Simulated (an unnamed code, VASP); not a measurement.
Two plane-wave programs on Y2Be2N

Contents of INCAR:

```
SYSTEM = Y2Be2N
PREC = Accurate ; ENCUT = 600
EDIFF = 1E-6 ; ISMEAR = 0
SIGMA = 0.1 ; LREAL = .False.
LASPH = .True. ; NELM = 60
ALGO = Normal ; ISIF = 3
LWAVE = .False. ; LCHARG = .False.
GGA = PE ; IBRION = 2
NSW = 100 ; EDIFFG = -0.01
```

File KPOINTS:

```
regular mesh
0
Gamma
  10 10 6
  0 0 0
```

File POSCAR:

```
Y2Be2N
1.0
    3.9538027609      0.0000000000      0.0000000000
    0.0000000000      3.9538027609      0.0000000000
    0.0000000000      0.0000000000      8.0003399803
Y Be N
2 2 1
Direct
    0.0000000000      0.0000000000      0.2529939171
    0.0000000000      0.0000000000      0.7470060829
    0.5000000000      0.5000000000      0.1266074825
    0.5000000000      0.5000000000      0.8733925175
    0.0000000000      0.0000000000      0.5000000000
```

Input for the unnamed code:

```yaml
crystal:
  lattice:
    - [3.9538027609, 0.0, 0.0]
    - [0.0, 3.9538027609, 0.0]
    - [0.0, 0.0, 8.0003399803]
  atoms:
    - { symbol: "Y", position: [0.0, 0.0, 0.2529939171] }
    - { symbol: "Y", position: [0.0, 0.0, 0.7470060829] }
    - { symbol: Be, position: [0.5, 0.5, 0.1266074825] }
    - { symbol: Be, position: [0.5, 0.5, 0.8733925175] }
    - { symbol: "N", position: [0.0, 0.0, 0.5] }
basis:
  ecutwfc: 420
kpoints:
  mp_grid: { grid: [10, 10, 6] }
hamiltonian:
  xc: pbe
scf:
  occupations: { method: gaussian, width: 0.1 }
output:
  forces: true
  stress: true
  eigenvalues: true
  write_density: true
  write_potential: true
  elf: true
  volumetric_format: npy
relax:
  adjacent_minimum: "off"
  f_tol: 0.01
  max_steps: 80
  cell: { stress_tol: 0.05 }
```

Alike in both runs: task relaxation of cell and atoms; functional PBE; k mesh 10 × 10 × 6; occupations gaussian, width 0.1 eV; no spin polarisation.

|  | VASP | unnamed code |
| --- | --- | --- |
| version | VASP 6.6.1 | unnamed code |
| potentials or method | VASP PAW PBE potentials, release 64 (Y_sv, Be, N) | scalar-relativistic, plane waves, PAW |
| plane-wave cutoff (eV) | 600 | 420 |
| valence electrons in the cell | 31 | 31 |

VASP gave:

```
gap on the k mesh at the Fermi level, each at its own relaxed structure (eV)  : none
relaxed volume (Å³/atom)                                                      : 24.55
relaxed length of the cell vector where the two differ most in proportion (Å) : 7.448
```

Q: Estimate the unnamed code's values.

A: gap on the k mesh at the Fermi level, each at its own relaxed structure (eV): none; relaxed volume (Å³/atom): 24.57; relaxed length of the cell vector where the two differ most in proportion (Å): 7.452.

A gap of «none» marks a metal or a gap that the smearing closes.

Time and hardware:

|  | unnamed code | VASP |
| --- | --- | --- |
| wall time | 57 s | not given |
| run on | 1 thread | 1 core |
| processor | Intel Xeon 6975P-C (Granite Rapids) | Intel Xeon Platinum 8488C (Sapphire Rapids) |
| launch command | `dft run input.yaml --threads 1 --pin off --max-ram 2560MiB --backend cpu --events-out ev --progress --plain --runs-dir out` | `mpirun -np 1 vasp_std > vasp.out` |

Each run was timed once on a shared host, so it is rough. The unnamed code's time covers its whole relaxation, of 8 steps. The unnamed code was a development build.
